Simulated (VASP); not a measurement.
# Br (P6/mmm) in VASP: further runs

The runs below take Br through single point, relaxation of cell and atoms, with PBEsol.

Program: VASP 6.6.1. These are calculated values, not measurements. Logs are shortened: lines on timing, memory, paths and dates and some standing lists are left out, and cuts for length are marked.

## 1. The cell of the first run

Symmetry: P6/mmm, No. 191, hexagonal system. Conventional cell: a = 3.194 Å, b = 3.194 Å, c = 2.919 Å, α = 90.00°, β = 90.00°, γ = 120.00°. Within 3.8 Å of Br (site symmetry 6/mmm) lie 8 Br at 2.92 to 3.19 Å.

## 2. Single point, PBEsol

File INCAR:

```
SYSTEM = Br
PREC = Accurate
ENCUT = 520
EDIFF = 1E-7
ISMEAR = 0
SIGMA = 0.1
LREAL = .FALSE.
LASPH = .TRUE.
NELM = 60
ALGO = Normal
ISIF = 2
LWAVE = .FALSE.
LCHARG = .FALSE.
GGA = PS
NBANDS = 10
```

File KPOINTS:

```
Automatic mesh
0
G
  6 6 6
  0 0 0
```

File POSCAR:

```
Br
1.0
    3.1936499259      0.0000000000      0.0000000000
   -1.5968249630      2.7657819667      0.0000000000
    0.0000000000      0.0000000000      2.9187309305
Br
1
Direct
    0.0000000000      0.0000000000      0.0000000000
```

Potentials or basis: VASP PAW PBE potentials, release 64 (Br).

The run is started by

```sh
$ cat potpaw_PBE.64/Br/POTCAR > POTCAR
$ mpirun -np 1 vasp_std > vasp.out
```

OUTCAR:

```text
SYSTEM = Br
   PREC = Accurate
   ENCUT = 520
   EDIFF = 1E-7
   ISMEAR = 0
   LREAL = .FALSE.
   LASPH = .TRUE.
   NELM = 60
   ISIF = 2
   GGA = PS

 ion  position               nearest neighbor table
   1  0.000  0.000  0.000-

  LATTYP: Found a hexagonal cell.
 ALAT       =     3.1936499259
 C/A-ratio  =     0.9139169910

  Lattice vectors:

 A1 = (   3.1936499259,   0.0000000000,   0.0000000000)
 A2 = (  -1.5968249630,   2.7657819667,   0.0000000000)
 A3 = (   0.0000000000,   0.0000000000,   2.9187309305)

Analysis of symmetry for initial positions (statically):
=====================================================================
 Subroutine PRICEL returns:
 Original cell was already a primitive cell.

 Routine SETGRP: Setting up the symmetry group for a
 hexagonal supercell.

 Subroutine GETGRP returns: Found 24 space group operations
 (whereof 24 operations were pure point group operations)
 out of a pool of 24 trial point group operations.

The static configuration has the point symmetry D_6h.

Analysis of symmetry for dynamics (positions and initial velocities):
=====================================================================
 Subroutine PRICEL returns:
 Original cell was already a primitive cell.

 Routine SETGRP: Setting up the symmetry group for a
 hexagonal supercell.

 Subroutine GETGRP returns: Found 24 space group operations
 (whereof 24 operations were pure point group operations)
 out of a pool of 24 trial point group operations.

The dynamic configuration has the point symmetry D_6h.

 Subroutine INISYM returns: Found 24 space group operations
 (whereof 24 operations are pure point group operations),
 and found     1 'primitive' translations

----------------------------------------------------------------------------------------

                                     Primitive cell

  volume of cell :      25.7810

  direct lattice vectors                    reciprocal lattice vectors
     3.193649926  0.000000000  0.000000000     0.313121357  0.180780700  0.000000000
    -1.596824963  2.765781967  0.000000000     0.000000000  0.361561400  0.000000000
     0.000000000  0.000000000  2.918730931     0.000000000  0.000000000  0.342614658

  length of vectors
[... 81 lines left out ...]
   LREAL  =      F    real-space projection
   EDIFFG = 0.1E-05   stopping-criterion for IOM
   NSW    =      0    number of steps for IOM
   IBRION =     -1    ionic relax: 0-MD 1-quasi-New 2-CG
   NFREE  =      0    steps in history (QN), initial steepest desc. (CG)
   ISIF   =      2    stress and relaxation
   ISYM   =      2    0-nonsym 1-usesym 2-fastsym
   POTIM  = 0.5000    time-step for ionic-motion
   TEBEG  =    0.0;   TEEND  =   0.0 temperature during run
   PSTRESS=    0.0 pullay stress
   NELECT =       7.0000    total number of electrons
   NUPDOWN=      -1.0000    fix difference up-down
   EMIN   =  10.00;   EMAX   =-10.00  energy-range for DOS
   EFERMI =   0.00;   METHOD = LEGACY
   ISMEAR =     0;   SIGMA  =   0.10  broadening in eV -4-tet -1-fermi 0-gaus
   EFERMI_NEDOS =   21; number of points for ismear=-14 and -15
   IALGO  =     38    algorithm
   IMIX   =      4    mixing-type and parameters
     AMIX     =   0.40;   BMIX     =  1.00
     AMIX_MAG =   1.60;   BMIX_MAG =  1.00
  volume/ion in A,a.u.               =      25.78       173.98
  Fermi-wavevector in a.u.,A,eV,Ry     =   1.060086  2.003272 15.289985  1.123782
  Thomas-Fermi vector in A             =   2.195454
   LORBIT       =      0    0 simple, 1 ext, 2 COOP (PROOUT), +10 PAW based schemes
   GGA     = PS    functional components
   LHFCALC =     F    Hartree Fock is set to
   AEXX    =    0.0000 exact exchange contribution
   IVDW    =     0    specifies the selected vdW correction
   LEPSILON=     F    determine dielectric tensor
   LRPA    =     F    only Hartree local field effects (RPA)
 non-spin polarized calculation
 Gauss-broadening in eV      SIGMA  =   0.10
  energy-cutoff  :      520.00
  volume of cell :       25.78
 maximum number of plane-waves:       711
 NGX is ok and might be reduce to    24

 number of electron       7.0000002 magnetization

 Free energy of the ion-electron system (eV)
  ---------------------------------------------------
  ext. energy  EPLUGINS =         0.00000000
  ---------------------------------------------------
  free energy    TOTEN  =        -1.44491752 eV

  energy without entropy =       -1.43867284  energy(sigma->0) =       -1.44179518

 E-fermi :   1.9301     XC(G=0):  -9.5260

 val. band max:        1.7633611817   @ k =   0.5000  -0.0000   0.1667
 cond. band min:       1.9348134722   @ k =   0.3333   0.3333   0.1667
 fundamental gap:      0.1714522905
 Fermi energy:         1.9300786331

 k-point     1 :       0.0000    0.0000    0.0000
  band No.  band energies     occupation
      1     -13.9442      2.00000
      2       2.3549      0.00000
      3       2.3549      0.00000
      4       2.7018      0.00000
      5       9.2224      0.00000
      6      11.1741      0.00000
      7      14.1120      0.00000
      8      14.1120      0.00000
      9      18.1217      0.00000
     10      23.6021      0.00000
[... 287 lines left out ...]
 k-point    24 :       0.3333    0.0000    0.5000
  band No.  band energies     occupation
      1     -11.7017      2.00000
      2      -2.5028      2.00000
      3      -0.7050      2.00000
      4       2.2793      0.00000
      5       8.5209      0.00000
      6      12.1530      0.00000
      7      14.5721      0.00000
      8      16.4549      0.00000
      9      19.6234      0.00000
     10      20.8007      0.00000

 [... further k-points ...]

------------------------ aborting loop because EDIFF is reached ----------------------------------------

  FORCE on cell =-STRESS in cart. coord.  units (eV):
  Direction    XX          YY          ZZ          XY          YZ          ZX
  --------------------------------------------------------------------------------------
  -------------------------------------------------------------------------------------
  Total       -0.0356102     -0.0356102      0.0673228      0.0000000     -0.0000000      0.0000000
  in kB       -2.2130235     -2.2130235      4.1838265      0.0000000     -0.0000000      0.0000000
  external PRESSURE =      -0.0807402 kB  Pullay stress =       0.0000000 kB

 VOLUME and BASIS-vectors are now :
 -----------------------------------------------------------------------------
  energy-cutoff  :      520.00
  volume of cell :       25.78
      direct lattice vectors                 reciprocal lattice vectors
     3.193649926  0.000000000  0.000000000     0.313121357  0.180780700  0.000000000
    -1.596824963  2.765781967  0.000000000     0.000000000  0.361561400  0.000000000
     0.000000000  0.000000000  2.918730931     0.000000000  0.000000000  0.342614658

 POSITION                                       TOTAL-FORCE (eV/Angst)
 -----------------------------------------------------------------------------------
      0.00000      0.00000      0.00000        -0.000000      0.000000      0.000000
 -----------------------------------------------------------------------------------
    total drift:                               -0.000000      0.000000      0.000000

  FREE ENERGIE OF THE ION-ELECTRON SYSTEM (eV)
  ---------------------------------------------------
  free  energy   TOTEN  =        -1.4449175229 eV

  energy  without entropy=       -1.4386728436  energy(sigma->0) =       -1.44179518
```

Run time: 5.1 s. Hardware: 1 thread of Intel Xeon Platinum 8488C (Sapphire Rapids), shared host; peak memory 0.13 GiB.

What came out:

```yaml
Free_energy: -1.4449 eV
Pressure: 0.0 GPa
Band_gap_on_the_k_mesh: zero (an odd number of electrons rules out a gap without spin polarisation)
```

Caveat: the k points lie up to 0.38 Å⁻¹ apart, too coarse for converged energies and pressures of a metal; the PAW data sets were made with another functional, which shifts forces and pressure a little; an odd number of electrons without spin polarisation forces a metal; a magnetic or distorted state may lie lower.

## 3. Single point, PBEsol

This run uses another cell than the first one, of 32.19 Å³/atom.

File INCAR:

```
SYSTEM = Br
PREC = Accurate
ENCUT = 520
EDIFF = 1E-6
ISMEAR = 0
SIGMA = 0.1
LREAL = .False.
LASPH = .True.
NELM = 100
ALGO = Normal
ISIF = 2
LWAVE = .False.
LCHARG = .False.
GGA = PS
NBANDS = 10
```

File KPOINTS:

```
Automatic mesh
0
Gamma
  6 6 6
  0 0 0
```

File POSCAR:

```
Br
1.0
    3.4138445046      0.0000000000      0.0000000000
   -1.7069222523      2.9564760656      0.0000000000
    0.0000000000      0.0000000000      3.1898109590
Br
1
Direct
    0.0000000000      0.0000000000      0.0000000000
```

Potentials or basis: VASP PAW PBE potentials, release 64 (Br).

The run is started by

```sh
$ cat potpaw_PBE.64/Br/POTCAR > POTCAR
$ mpirun -np 1 vasp_std > vasp.out
```

OUTCAR:

```text
SYSTEM = Br
   PREC = Accurate
   ENCUT = 520
   EDIFF = 1E-6
   ISMEAR = 0
   LREAL = .False.
   LASPH = .True.
   NELM = 100
   ISIF = 2
   GGA = PS

 ion  position               nearest neighbor table
   1  0.000  0.000  0.000-

  LATTYP: Found a hexagonal cell.
 ALAT       =     3.4138445046
 C/A-ratio  =     0.9343750000

  Lattice vectors:

 A1 = (   3.4138445046,   0.0000000000,   0.0000000000)
 A2 = (  -1.7069222523,   2.9564760656,   0.0000000000)
[... 492 lines left out ...]
     10      17.4359      0.00000

 [... further k-points ...]

------------------------ aborting loop because EDIFF is reached ----------------------------------------

  FORCE on cell =-STRESS in cart. coord.  units (eV):
  Direction    XX          YY          ZZ          XY          YZ          ZX
  --------------------------------------------------------------------------------------
  -------------------------------------------------------------------------------------
  Total       -0.8807845     -0.8807845     -1.2888684      0.0000000      0.0000000      0.0000000
  in kB      -43.8325952    -43.8325952    -64.1410578      0.0000000      0.0000000      0.0000000
  external PRESSURE =     -50.6020828 kB  Pullay stress =       0.0000000 kB

 VOLUME and BASIS-vectors are now :
 -----------------------------------------------------------------------------
  energy-cutoff  :      520.00
  volume of cell :       32.19
      direct lattice vectors                 reciprocal lattice vectors
     3.413844505  0.000000000  0.000000000     0.292924882  0.169120260  0.000000000
    -1.706922252  2.956476066  0.000000000     0.000000000  0.338240519  0.000000000
     0.000000000  0.000000000  3.189810959     0.000000000  0.000000000  0.313498202

 POSITION                                       TOTAL-FORCE (eV/Angst)
 -----------------------------------------------------------------------------------
      0.00000      0.00000      0.00000         0.000000      0.000000      0.000000
 -----------------------------------------------------------------------------------
    total drift:                                0.000000     -0.000000      0.000000

  FREE ENERGIE OF THE ION-ELECTRON SYSTEM (eV)
  ---------------------------------------------------
  free  energy   TOTEN  =        -1.3117104910 eV

  energy  without entropy=       -1.3053094245  energy(sigma->0) =       -1.30850996
```

It took 6.9 s on 1 thread of Intel Xeon Platinum 8488C (Sapphire Rapids), shared host; peak memory 0.14 GiB.

Results:

```yaml
Free_energy: -1.3117 eV
Pressure: -5.1 GPa
Band_gap_on_the_k_mesh: zero (an odd number of electrons rules out a gap without spin polarisation)
```

Caveat: the cell stands under tension; the PAW data sets were made with another functional, which shifts forces and pressure a little; an odd number of electrons without spin polarisation forces a metal; a magnetic or distorted state may lie lower.

## 4. Relaxation of cell and atoms, PBEsol

This run uses another cell than the first one, of 32.19 Å³/atom.

File INCAR:

```
SYSTEM = Br
PREC     = Accurate       ! precision mode
ENCUT    = 600            ! plane-wave cutoff, eV
EDIFF    = 1E-6           ! SCF threshold, eV
ISMEAR   = 0              ! smearing method
SIGMA    = 0.1            ! smearing width, eV
LREAL    = .FALSE.        ! projectors in reciprocal space
LASPH    = .TRUE.         ! aspherical terms in the spheres
NELM     = 100            ! most SCF steps
ALGO     = Normal         ! electronic algorithm
ISIF     = 3              ! what is computed and relaxed
LWAVE    = .FALSE.        ! write WAVECAR
LCHARG   = .FALSE.        ! write CHGCAR
GGA      = PS             ! functional
IBRION   = 2              ! ionic algorithm
NSW      = 90             ! ionic steps
EDIFFG   = -0.04          ! ionic threshold
```

File KPOINTS:

```
Automatic mesh
0
G
  6 6 6
  0 0 0
```

POSCAR is that of step 3.

The run is started by

```sh
$ cat potpaw_PBE.64/Br/POTCAR > POTCAR
$ mpirun -np 1 vasp_std > vasp.out
```

Run time: 17 s. Hardware: 1 thread of Intel Xeon Platinum 8488C (Sapphire Rapids), shared host; peak memory 0.16 GiB.

The run converged. Its results:

```yaml
Free_energy: -1.4461 eV
Relaxed_volume: 25.64 Å³/atom
Relaxed_cell: a = 3.172 Å, b = 3.172 Å, c = 2.943 Å, α = 90.00°, β = 90.00°, γ = 120.00°
Space_group_after_relaxing_to_0.1_Å: P6/mmm (No. 191)
Energy_gained_by_relaxing: 134.2 meV/atom
Ionic_steps: 6
Pressure_after_relaxing: 0.1 GPa
Band_gap_on_the_k_mesh: zero (an odd number of electrons rules out a gap without spin polarisation)
```

Stress tensor (GPa, compression positive):
```
 0.14  0.00  0.00
 0.00  0.14  0.00
 0.00  0.00 -0.10
```

Step by step:
```
step  energy change (eV)  largest force (eV/Å)  pressure (GPa)  volume (Å³)
   1              0.0000                0.0000           -5.07        32.19
   2             -0.1181                0.0000           -2.45        27.68
   3             -0.1330                0.0000           -0.32        26.04
   4             -0.1332                0.0000           -0.03        25.86
   5             -0.1336                0.0000           -0.02        25.80
   6             -0.1342                0.0000            0.06        25.64
```

Final structure:
```
Br
1.0
     3.17194    0.00000    0.00000
    -1.58597    2.74698    0.00000
     0.00000    0.00000    2.94308
Br
1
Direct
  0.00000 0.00000 0.00000
```

Levels at points of the mesh, in eV from the Fermi level:
```
           k point  band 1  band 2  band 3  band 4  band 5  band 6  band 7
(0.00, 0.00, 0.00)  -15.92    0.52    0.52    0.58    7.32    9.15   12.27
(0.50, 0.00, 0.00)  -14.50   -5.22   -0.86    1.53    7.17   11.36   14.09
(0.00, 0.00, 0.50)  -14.65   -5.48    1.32    1.32   10.83   12.62   14.10
(0.50, 0.00, 0.50)  -13.30   -3.90   -3.85    0.08    5.27    9.55   12.32
```

Caveat: the volume moved by over 15 % at a fixed basis, so the end points are rough; the PAW data sets were made with another functional, which shifts forces and pressure a little; an odd number of electrons without spin polarisation forces a metal; a magnetic or distorted state may lie lower.

## 5. The runs side by side

```csv
task,cell,cutoff (eV),gap on the mesh (eV),pressure (GPa)
single point,"a = 3.194, b = 3.194, c = 2.919 Å, angles 90.0, 90.0, 120.0°, 1 atom",520,none,0.0
single point,"a = 3.414, b = 3.414, c = 3.190 Å, angles 90.0, 90.0, 120.0°, 1 atom",520,none,-5.1
relaxation of cell and atoms,"relaxed from a = 3.414, b = 3.414, c = 3.190 Å, angles 90.0, 90.0, 120.0°, 1 atom",600,none,0.1
```

Alike in all rows: level PBEsol; potentials or basis VASP PAW PBE potentials, release 64 (Br); no spin polarisation; k mesh 6 × 6 × 6; smearing gaussian 0.1 eV.

Caveats: some runs use coarse meshes; the PAW data sets were made with another functional, which shifts forces and pressure a little; an odd number of electrons without spin polarisation forces a metal; a magnetic or distorted state may lie lower; the cell stands under tension (at least some runs); the volume moved by over 15 % at a fixed basis, so the end points are rough (at least some runs).

Total energies depend on the potentials used, so only differences within one code and one set of settings carry meaning.

The gap in the log of VASP goes by the Fermi energy; the results here count the filled bands.